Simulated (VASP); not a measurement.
# GaAs (I-4m2) in VASP: a series of runs

Runs on GaAs. Level: LDA. Tasks: electric field gradients.

All numbers are computed with VASP 6.6.1; they aren't measurements. Logs are shortened: lines on timing, memory, paths and dates and some standing lists are left out, and cuts for length are marked.

### Step 1. The cell of the first run

The structure is tetragonal, space group I-4m2 (No. 119). Conventional cell: a = 3.998 Å, b = 3.998 Å, c = 5.767 Å, α = 90.00°, β = 90.00°, γ = 90.00°. Ga (site symmetry -4m2) has 4 As at 2.46 Å within 3.3 Å. As (site symmetry -4m2) has 4 Ga at 2.46 Å within 3.3 Å.

### Step 2. Electric field gradients, LDA (zz strain of +2 %)

Contents of INCAR:

```
  PREC = Accurate
  ENCUT = 520
  EDIFF = 1E-8
  ISMEAR = -1
  SIGMA = 0.05
  LREAL = False
  LASPH = True
  NELM = 60
  ALGO = Normal
  ISIF = 2
  LWAVE = False
  LCHARG = False
  GGA = CA
  LEFG = True
  NBANDS = 16
```

Contents of KPOINTS:

```
regular mesh
0
Gamma
  11 11 11
```

Contents of POSCAR:

```
GaAs
1.0
    0.0000000000      2.8268500000      2.8833870000
    2.8268500000      0.0000000000      2.8833870000
    2.8268500000      2.8268500000      0.0000000000
Ga As
1 1
Direct
    0.0000000000      0.0000000000      0.0000000000
    0.7500000000      0.7500000000      0.7500000000
```

Potentials or basis: VASP PAW LDA potentials, release 64 (Ga_d, As).

Run with:

```console
> cat potpaw_LDA.64/Ga_d/POTCAR potpaw_LDA.64/As/POTCAR > POTCAR
> mpirun -np 1 vasp_std > vasp.out
```

OUTCAR:

```text
PREC = Accurate
   ENCUT = 520
   EDIFF = 1E-8
   ISMEAR = -1
   LREAL = False
   LASPH = True
   NELM = 60
   ISIF = 2
   GGA = CA

 ion  position               nearest neighbor table
   1  0.000  0.000  0.000-   2 2.46   2 2.46   2 2.46   2 2.46
   2  0.750  0.750  0.750-   1 2.46   1 2.46   1 2.46   1 2.46

  LATTYP: Found a body centered tetragonal cell.
 ALAT       =     3.9977696088
 C/A-ratio  =     1.4424978336

  Lattice vectors:

 A1 = (  -2.8268500000,   0.0000000000,   2.8833870000)
 A2 = (   2.8268500000,   0.0000000000,   2.8833870000)
 A3 = (   0.0000000000,   2.8268500000,  -2.8833870000)

Analysis of symmetry for initial positions (statically):
=====================================================================
 Subroutine PRICEL returns:
 Original cell was already a primitive cell.

 Routine SETGRP: Setting up the symmetry group for a
 body centered tetragonal supercell.

 Subroutine GETGRP returns: Found  8 space group operations
 (whereof  8 operations were pure point group operations)
 out of a pool of 16 trial point group operations.

The static configuration has the point symmetry D_2d.

Analysis of symmetry for dynamics (positions and initial velocities):
=====================================================================
 Subroutine PRICEL returns:
 Original cell was already a primitive cell.

 Routine SETGRP: Setting up the symmetry group for a
 body centered tetragonal supercell.

 Subroutine GETGRP returns: Found  8 space group operations
 (whereof  8 operations were pure point group operations)
 out of a pool of 16 trial point group operations.

The dynamic configuration has the point symmetry D_2d.

 Subroutine INISYM returns: Found  8 space group operations
 (whereof  8 operations are pure point group operations),
 and found     1 'primitive' translations

----------------------------------------------------------------------------------------

                                     Primitive cell

  volume of cell :      46.0828

  direct lattice vectors                    reciprocal lattice vectors
     0.000000000  2.826850000  2.883387000    -0.176875321  0.176875321  0.173407177
[... 125 lines left out ...]

 Free energy of the ion-electron system (eV)
  ---------------------------------------------------
  ext. energy  EPLUGINS =         0.00000000
  ---------------------------------------------------
  free energy    TOTEN  =        -9.62179702 eV

  energy without entropy =       -9.62163400  energy(sigma->0) =       -9.62171551

 E-fermi :   3.7625     XC(G=0):  -9.8259

 val. band max:        3.6512848824   @ k =   0.0000   0.0000   0.0000
 cond. band min:       3.7953685243   @ k =   0.0000   0.0000   0.0000
 fundamental gap:      0.1440836418
 Fermi energy:         3.7624580074

 k-point     1 :       0.0000    0.0000    0.0000
  band No.  band energies     occupation
      1     -11.2817      2.00000
      2     -11.2771      2.00000
      3     -11.2771      2.00000
      4     -11.2066      2.00000
      5     -11.2040      2.00000
      6      -9.0104      2.00000
[... 433 lines left out ...]
      3     -11.2635      2.00000
      4     -11.2100      2.00000
      5     -11.2015      2.00000
      6      -8.0745      2.00000
[... 8 lines left out ...]
     15      13.6410      0.00000
     16      14.2970      0.00000

 [... further k-points ...]

------------------------ aborting loop because EDIFF is reached ----------------------------------------

  FORCE on cell =-STRESS in cart. coord.  units (eV):
  Direction    XX          YY          ZZ          XY          YZ          ZX
  --------------------------------------------------------------------------------------
  -------------------------------------------------------------------------------------
  Total       -0.6970580     -0.6970580     -1.0636813      0.0000000      0.0000000      0.0000000
  in kB      -24.2348894    -24.2348894    -36.9814262      0.0000000      0.0000000      0.0000000
  external PRESSURE =     -28.4837350 kB  Pullay stress =       0.0000000 kB

 VOLUME and BASIS-vectors are now :
 -----------------------------------------------------------------------------
  energy-cutoff  :      520.00
  volume of cell :       46.08
      direct lattice vectors                 reciprocal lattice vectors
     0.000000000  2.826850000  2.883387000    -0.176875321  0.176875321  0.173407177
     2.826850000  0.000000000  2.883387000     0.176875321 -0.176875321  0.173407177
     2.826850000  2.826850000  0.000000000     0.176875321  0.176875321 -0.173407177

 POSITION                                       TOTAL-FORCE (eV/Angst)
 -----------------------------------------------------------------------------------
      0.00000      0.00000      0.00000        -0.000000      0.000000      0.000000
      4.24027      4.24027      4.32508         0.000000     -0.000000     -0.000000
 -----------------------------------------------------------------------------------
    total drift:                               -0.000000     -0.000000      0.000001

  FREE ENERGIE OF THE ION-ELECTRON SYSTEM (eV)
  ---------------------------------------------------
  free  energy   TOTEN  =        -9.6217970150 eV

  energy  without entropy=       -9.6216339999  energy(sigma->0) =       -9.62171551

 Electric field gradients (V/A^2)
---------------------------------------------------------------------
 ion       V_xx      V_yy      V_zz      V_xy      V_xz      V_yz
---------------------------------------------------------------------
   1       1.593     1.593    -3.186    -0.003    -0.002    -0.002
   2      -2.342    -2.342     4.683     0.000     0.000     0.000
---------------------------------------------------------------------

 Electric field gradients after diagonalization (V/A^2)
 (convention: |V_zz| > |V_xx| > |V_yy|)
----------------------------------------------------------------------
 ion       V_xx      V_yy      V_zz     asymmetry (V_yy - V_xx)/ V_zz
----------------------------------------------------------------------
   1       1.597     1.590    -3.186       0.002
   2      -2.342    -2.341     4.683       0.000
----------------------------------------------------------------------

           NMR quadrupolar parameters

 Cq : quadrupolar parameter    Cq=e*Q*V_zz/h
 eta: asymmetry parameters     (V_yy - V_xx)/ V_zz
 Q  : nuclear electric quadrupole moment in mb (millibarn)
----------------------------------------------------------------------
 ion       Cq(MHz)       eta       Q (mb)
----------------------------------------------------------------------
   1      -0.008       0.002       1.000
   2       0.011       0.000       1.000
----------------------------------------------------------------------
```

Wall time 1.8 min (1 thread of AMD EPYC 7R43 (Zen 3), shared host); peak memory 0.19 GiB.

What came out:

```yaml
Free_energy: -9.6218 eV
Pressure: -2.8 GPa
Band_gap_on_the_k_mesh: 0.14 eV
Largest_electric_field_gradient_by_atom: Ga -3.2; As +4.7 V/Å²
```

Electric field gradients, principal values (V/Å²):
| atom | least | middle | greatest (by size) |
| --- | --- | --- | --- |
| 1 Ga | 1.590 | 1.597 | -3.186 |
| 2 As | -2.341 | -2.342 | 4.683 |

Caveat: the cell differs from its parent crystal (zz strain of +2 %); semilocal functionals underestimate gaps, and a narrow one can read as zero; without QUAD_EFG the Cq values of the log hold for a quadrupole moment of 1 mb, not for the nuclei.

### Step 3. Electric field gradients, LDA (zz strain of +3 %)

Contents of INCAR:

```
SYSTEM = GaAs
ALGO = Normal
EDIFF = 1E-8
ENCUT = 520
GGA = CA
ISIF = 2
ISMEAR = -1
LASPH = .TRUE.
LCHARG = .FALSE.
LEFG = .TRUE.
LREAL = .FALSE.
LWAVE = .FALSE.
NBANDS = 16
NELM = 60
PREC = Accurate
SIGMA = 0.05
```

Contents of KPOINTS:

```
k-points
0
G
  11 11 11
  0 0 0
```

Contents of POSCAR:

```
GaAs
1.0
    0.0000000000      2.8268500000      2.9116555000
    2.8268500000      0.0000000000      2.9116555000
    2.8268500000      2.8268500000      0.0000000000
Ga As
1 1
Direct
    0.0000000000      0.0000000000      0.0000000000
    0.7500000000      0.7500000000      0.7500000000
```

Potentials or basis: VASP PAW LDA potentials, release 64 (Ga_d, As).

Run with:

```console
> cat potpaw_LDA.64/Ga_d/POTCAR potpaw_LDA.64/As/POTCAR > POTCAR
> mpirun -np 1 vasp_std > vasp.out
```

OUTCAR:

```text
SYSTEM = GaAs
   EDIFF = 1E-8
   ENCUT = 520
   GGA = CA
   ISIF = 2
   ISMEAR = -1
   LASPH = .TRUE.
   LREAL = .FALSE.
   NELM = 60
   PREC = Accurate

 ion  position               nearest neighbor table
   1  0.000  0.000  0.000-   2 2.47   2 2.47   2 2.47   2 2.47
   2  0.750  0.750  0.750-   1 2.47   1 2.47   1 2.47   1 2.47

  LATTYP: Found a body centered tetragonal cell.
 ALAT       =     3.9977696088
 C/A-ratio  =     1.4566399692

  Lattice vectors:

 A1 = (  -2.8268500000,   0.0000000000,   2.9116555000)
 A2 = (   2.8268500000,   0.0000000000,   2.9116555000)
 A3 = (   0.0000000000,   2.8268500000,  -2.9116555000)

Analysis of symmetry for initial positions (statically):
=====================================================================
 Subroutine PRICEL returns:
 Original cell was already a primitive cell.

 Routine SETGRP: Setting up the symmetry group for a
 body centered tetragonal supercell.

 Subroutine GETGRP returns: Found  8 space group operations
 (whereof  8 operations were pure point group operations)
 out of a pool of 16 trial point group operations.

The static configuration has the point symmetry D_2d.

Analysis of symmetry for dynamics (positions and initial velocities):
=====================================================================
 Subroutine PRICEL returns:
 Original cell was already a primitive cell.

 Routine SETGRP: Setting up the symmetry group for a
 body centered tetragonal supercell.

 Subroutine GETGRP returns: Found  8 space group operations
 (whereof  8 operations were pure point group operations)
 out of a pool of 16 trial point group operations.

The dynamic configuration has the point symmetry D_2d.

 Subroutine INISYM returns: Found  8 space group operations
 (whereof  8 operations are pure point group operations),
 and found     1 'primitive' translations

----------------------------------------------------------------------------------------

                                     Primitive cell

  volume of cell :      46.5345

  direct lattice vectors                    reciprocal lattice vectors
     0.000000000  2.826850000  2.911655500    -0.176875321  0.176875321  0.171723612
     2.826850000  0.000000000  2.911655500     0.176875321 -0.176875321  0.171723612
     2.826850000  2.826850000  0.000000000     0.176875321  0.176875321 -0.171723612

  length of vectors
     4.058179231  4.058179231  3.997769609     0.303411860  0.303411860  0.303411860

  position of ions in fractional coordinates (direct lattice)
     0.000000000  0.000000000  0.000000000
     0.750000000  0.750000000  0.750000000

  ion indices of the primitive-cell ions
   primitive index   ion index
                 1           1
                 2           2

----------------------------------------------------------------------------------------

 KPOINTS: k-points

Automatic generation of k-mesh.
[... 73 lines left out ...]
   ISYM   =      2    0-nonsym 1-usesym 2-fastsym
   POTIM  = 0.5000    time-step for ionic-motion
   TEBEG  =    0.0;   TEEND  =   0.0 temperature during run
   PSTRESS=    0.0 pullay stress
   NELECT =      18.0000    total number of electrons
   NUPDOWN=      -1.0000    fix difference up-down
   EMIN   =  10.00;   EMAX   =-10.00  energy-range for DOS
   EFERMI =   0.00;   METHOD = LEGACY
   ISMEAR =    -1;   SIGMA  =   0.05  broadening in eV -4-tet -1-fermi 0-gaus
   EFERMI_NEDOS =   21; number of points for ismear=-14 and -15
   IALGO  =     38    algorithm
   IMIX   =      4    mixing-type and parameters
     AMIX     =   0.40;   BMIX     =  1.00
     AMIX_MAG =   1.60;   BMIX_MAG =  1.00
  volume/ion in A,a.u.               =      23.27       157.02
  Fermi-wavevector in a.u.,A,eV,Ry     =   1.192817  2.254097 19.358539  1.422812
  Thomas-Fermi vector in A             =   2.328846
   LORBIT       =      0    0 simple, 1 ext, 2 COOP (PROOUT), +10 PAW based schemes
   GGA     = CA    functional components
   LHFCALC =     F    Hartree Fock is set to
   AEXX    =    0.0000 exact exchange contribution
   IVDW    =     0    specifies the selected vdW correction
   LEPSILON=     F    determine dielectric tensor
   LRPA    =     F    only Hartree local field effects (RPA)
 non-spin polarized calculation
  energy-cutoff  :      520.00
  volume of cell :       46.53
 maximum number of plane-waves:      1291
 NGX is ok and might be reduce to    30

 number of electron      17.9999989 magnetization

 Free energy of the ion-electron system (eV)
  ---------------------------------------------------
  ext. energy  EPLUGINS =         0.00000000
  ---------------------------------------------------
  free energy    TOTEN  =        -9.60996748 eV

  energy without entropy =       -9.60973921  energy(sigma->0) =       -9.60985334

 E-fermi :   3.6562     XC(G=0):  -9.7837

 val. band max:        3.6295628579   @ k =   0.0000   0.0000   0.0000
 cond. band min:       4.3088802967   @ k =   0.4545  -0.0000   0.0000
 fundamental gap:      0.6793174389
 Fermi energy:         3.6561689636

 k-point     1 :       0.0000    0.0000    0.0000
  band No.  band energies     occupation
      1     -11.3574      2.00000
      2     -11.3505      2.00000
      3     -11.3505      2.00000
      4     -11.2839      2.00000
      5     -11.2798      2.00000
      6      -9.0324      2.00000
[... 433 lines left out ...]
      3     -11.3375      2.00000
      4     -11.2873      2.00000
      5     -11.2772      2.00000
      6      -8.1066      2.00000
[... 8 lines left out ...]
     15      13.5077      0.00000
     16      14.1593      0.00000

 [... further k-points ...]

------------------------ aborting loop because EDIFF is reached ----------------------------------------

  FORCE on cell =-STRESS in cart. coord.  units (eV):
  Direction    XX          YY          ZZ          XY          YZ          ZX
  --------------------------------------------------------------------------------------
  -------------------------------------------------------------------------------------
  Total       -0.8067023     -0.8067023     -1.3647030      0.0000000     -0.0000000      0.0000000
  in kB      -27.7746351    -27.7746351    -46.9865144      0.0000000     -0.0000000      0.0000000
  external PRESSURE =     -34.1785949 kB  Pullay stress =       0.0000000 kB

 VOLUME and BASIS-vectors are now :
 -----------------------------------------------------------------------------
  energy-cutoff  :      520.00
  volume of cell :       46.53
      direct lattice vectors                 reciprocal lattice vectors
     0.000000000  2.826850000  2.911655500    -0.176875321  0.176875321  0.171723612
     2.826850000  0.000000000  2.911655500     0.176875321 -0.176875321  0.171723612
     2.826850000  2.826850000  0.000000000     0.176875321  0.176875321 -0.171723612

 POSITION                                       TOTAL-FORCE (eV/Angst)
 -----------------------------------------------------------------------------------
      0.00000      0.00000      0.00000         0.000000      0.000000      0.000000
      4.24027      4.24027      4.36748        -0.000000     -0.000000     -0.000000
 -----------------------------------------------------------------------------------
    total drift:                               -0.000001     -0.000001      0.000002

  FREE ENERGIE OF THE ION-ELECTRON SYSTEM (eV)
  ---------------------------------------------------
  free  energy   TOTEN  =        -9.6099674799 eV

  energy  without entropy=       -9.6097392067  energy(sigma->0) =       -9.60985334

 Electric field gradients (V/A^2)
---------------------------------------------------------------------
 ion       V_xx      V_yy      V_zz      V_xy      V_xz      V_yz
---------------------------------------------------------------------
   1       2.359     2.359    -4.718    -0.003    -0.001    -0.001
   2      -3.474    -3.474     6.948     0.000     0.000     0.000
---------------------------------------------------------------------

 Electric field gradients after diagonalization (V/A^2)
 (convention: |V_zz| > |V_xx| > |V_yy|)
----------------------------------------------------------------------
 ion       V_xx      V_yy      V_zz     asymmetry (V_yy - V_xx)/ V_zz
----------------------------------------------------------------------
   1       2.362     2.356    -4.718       0.001
   2      -3.474    -3.473     6.948       0.000
----------------------------------------------------------------------

           NMR quadrupolar parameters

 Cq : quadrupolar parameter    Cq=e*Q*V_zz/h
 eta: asymmetry parameters     (V_yy - V_xx)/ V_zz
 Q  : nuclear electric quadrupole moment in mb (millibarn)
----------------------------------------------------------------------
 ion       Cq(MHz)       eta       Q (mb)
----------------------------------------------------------------------
   1      -0.011       0.001       1.000
   2       0.017       0.000       1.000
----------------------------------------------------------------------
```

OSZICAR:

```text
N       E                     dE             d eps       ncg     rms          rms(c)
DAV:   1     0.831066931832E+02    0.83107E+02   -0.89396E+03  4096   0.152E+03
DAV:   2    -0.287960827063E+01   -0.85986E+02   -0.81866E+02  4624   0.311E+02
DAV:   3    -0.971381406707E+01   -0.68342E+01   -0.68111E+01  5024   0.674E+01
DAV:   4    -0.982376313636E+01   -0.10995E+00   -0.10994E+00  5008   0.961E+00
DAV:   5    -0.982531687544E+01   -0.15537E-02   -0.15537E-02  5128   0.102E+00    0.288E+00
DAV:   6    -0.965041442288E+01    0.17490E+00   -0.21395E-01  6296   0.781E+00    0.168E+00
DAV:   7    -0.961329441146E+01    0.37120E-01   -0.56651E-02  5840   0.171E+00    0.518E-01
DAV:   8    -0.960997174510E+01    0.33227E-02   -0.82477E-03  4944   0.983E-01    0.924E-02
DAV:   9    -0.960995569782E+01    0.16047E-04   -0.64849E-04  5072   0.327E-01    0.421E-02
DAV:  10    -0.960996261335E+01   -0.69155E-05   -0.36829E-05  6000   0.564E-02    0.219E-02
DAV:  11    -0.960996760008E+01   -0.49867E-05   -0.67937E-06  4776   0.403E-02    0.215E-03
DAV:  12    -0.960996747765E+01    0.12243E-06   -0.49121E-07  5664   0.990E-03    0.180E-03
DAV:  13    -0.960996747985E+01   -0.22064E-08   -0.79666E-08  5384   0.202E-03
   1 F= -.96099675E+01 E0= -.96098533E+01  d E =-.228273E-03
```

stdout:

```text
POSCAR found type information on POSCAR GaAs
 POSCAR found :  2 types and       2 ions
 scaLAPACK will be used
 LDA part: xc-table for (Slater(with rela. corr.)+CA(PZ))
 , standard interpolation
 POSCAR, INCAR and KPOINTS ok, starting setup
 FFT: planning ... GRIDC
 FFT: planning ... GRID_SOFT
 FFT: planning ... GRID
 WAVECAR not read
 entering main loop
ion   1

ion   2
```

Wall time 1.9 min (1 thread of AMD EPYC 7R43 (Zen 3), shared host); peak memory 0.19 GiB.

Results:

- Free energy: -9.6100 eV
- Pressure: -3.4 GPa
- Band gap on the k mesh: 0.05 eV
- Largest electric field gradient by atom: Ga -4.7; As +6.9 V/Å²

Electric field gradients, principal values (V/Å²):
| atom | least | middle | greatest (by size) |
| --- | --- | --- | --- |
| 1 Ga | 2.356 | 2.362 | -4.718 |
| 2 As | -3.473 | -3.474 | 6.948 |

Caveat: the cell differs from its parent crystal (zz strain of +3 %); the cell stands under tension; the smearing spreads over this small gap; semilocal functionals underestimate gaps, and a narrow one can read as zero; without QUAD_EFG the Cq values of the log hold for a quadrupole moment of 1 mb, not for the nuclei.

The gap in the log of VASP goes by the Fermi energy; the results here count the filled bands.